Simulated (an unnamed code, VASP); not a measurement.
CdSe in VASP and in the unnamed code

File INCAR:

```
PREC = Accurate
ENCUT = 500
EDIFF = 1E-6
ISMEAR = -1
SIGMA = 0.01
LREAL = False
LASPH = True
NELM = 200
ALGO = Normal
ISIF = 2
LWAVE = False
LCHARG = False
MAGMOM = 0 0 0 0 0 0 0 0 0 0 0 0
LORBIT = 11
LSORBIT = True
GGA_COMPAT = False
LORBMOM = True
GGA = PS
NBANDS = 50
```

Contents of KPOINTS:

```
Automatic mesh
0
Gamma
  6 6 4
```

POSCAR

```
CdSe
1.0
    4.3871236962      0.0000000000      0.0000000000
   -2.1935618481      3.7993605705      0.0000000000
    0.0000000000      0.0000000000      6.8940631785
Cd Se
2 2
Direct
    0.3333333333      0.6666666667      0.0005537013
    0.6666666667      0.3333333333      0.5005537013
    0.3333333333      0.6666666667      0.3844462987
    0.6666666667      0.3333333333      0.8844462987
```

Input for the unnamed code:

```yaml
crystal:
  lattice:
    - [4.38712369625, 0.0, 0.0]
    - [-2.19356184813, 3.7993605705, 0.0]
    - [0.0, 0.0, 6.89406317852]
  atoms:
    - { symbol: Cd, position: [0.333333333333, 0.666666666667, 0.000553701269] }
    - { symbol: Cd, position: [0.666666666667, 0.333333333333, 0.500553701269] }
    - { symbol: Se, position: [0.333333333333, 0.666666666667, 0.384446298731] }
    - { symbol: Se, position: [0.666666666667, 0.333333333333, 0.884446298731] }
kpoints:
  mp_grid: { grid: [6, 6, 4] }
scf:
  occupations: { method: fermi_dirac, width: 0.01 }
  convergence: { dr2_threshold: 1.0e-10 }
hamiltonian:
  xc: pbesol
  pseudopotentials: { kind: all_electron, lapw: { basis_error: 0.0005 } }
magnetization:
  noncollinear: true
  spin_orbit: true
output:
  forces: true
  stress: true
  eigenstates:
    kpoints:
      - [0.0, 0.0, 0.0]
      - [0.0, 0.0, -0.5]
      - [-0.5, 0.0, 0.0]
      - [-0.5, 0.5, 0.0]
      - [0.0, -0.5, 0.0]
      - [-0.5, 0.0, -0.5]
      - [-0.5, 0.5, -0.5]
      - [0.0, -0.5, -0.5]
  eigenvalues: true
```

Change from the starting cell: film at in-plane strain +0.02.

Alike in both runs: task single point; functional PBEsol; k mesh 6 × 6 × 4; occupations fermi-dirac, width 0.01 eV; non-collinear spin, spin-orbit coupling.

|  | VASP | unnamed code |
| --- | --- | --- |
| version | VASP 6.6.1 | unnamed code |
| potentials or method | VASP PAW PBE potentials, release 64 (Cd, Se), cutoff 500 eV | all-electron LAPW |

The unnamed code gave:

```
pressure (GPa)                                                : -1.1
traceless stress, the component that is largest in VASP (GPa) : 1.05
```

Problem. Which values does VASP return?

Solution. Pressure (GPa): -0.8; traceless stress, the component that is largest in VASP (GPa): 1.06.

VASP's potentials were made for PBE, not for PBEsol. The unnamed code ran all-electron here, and VASP with PAW potentials.

Time and hardware:

- unnamed code: 231 s of wall time on 1 thread of an Intel Xeon 6975P-C (Granite Rapids), started by `dft run input.yaml --threads 1 --pin off --max-ram 3072MiB --backend cpu --events-out ev --progress --plain --runs-dir out`.

Each run was timed once on a shared host, so it is rough. A time includes anything else that the run computed. The unnamed code was a development build.
